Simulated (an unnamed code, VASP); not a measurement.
## Two plane-wave programs on AgCl

```
CELL_PARAMETERS angstrom
1.86314 -5.55596 0.00000
1.86314 5.55596 0.00000
0.00000 0.00000 3.94205
ATOMIC_POSITIONS crystal
Ag 0.39578 0.60422 0.75000
Ag 0.60422 0.39578 0.25000
Cl 0.86592 0.13408 0.25000
Cl 0.13408 0.86592 0.75000
```

Alike in both runs: task single point; functional r2SCAN; k mesh 8 × 8 × 6; no spin polarisation.

```csv
,VASP,unnamed code
version,VASP 6.6.1,unnamed code
potentials or method,"VASP PAW PBE potentials, release 64 (Ag, Cl)","plane waves, PAW"
plane-wave cutoff (eV),520,500
occupations,"gaussian, width 0.01 eV",fixed
valence electrons in the cell,36,52
```

VASP gave:

- gap on the k mesh at the Fermi level (eV): 0.96
- pressure (GPa): -0.1
- rms of the force components (eV/Å): 0.004

What did the unnamed code give for the same quantities?

gap on the k mesh at the Fermi level (eV): 1.01; pressure (GPa): 0.0; rms of the force components (eV/Å): 0.002.

VASP's potentials were made for PBE, not for r2SCAN. Atom by atom the forces differ by 0.001 eV/Å (rms over components). VASP's potentials hold 36 valence electrons a cell and the unnamed code's 52, so a difference there can come from the potentials and not from the codes.

Cost of the runs:

|  | VASP | unnamed code |
| --- | --- | --- |
| wall time | not given | 33 s |
| run on | 1 core | 2 threads |
| processor | Intel Xeon Platinum 8488C (Sapphire Rapids) | Arm Neoverse V2 |
| launch command | `mpirun -np 1 vasp_std > vasp.out` | `dft run input.yaml --threads 2 --pin off --max-ram 2764MiB --backend cpu --events-out ev --progress --plain --runs-dir out` |

Each run was timed once on a shared host, so it is rough. A time includes anything else that the run computed. The unnamed code was a development build. These times show the scale of the cost.
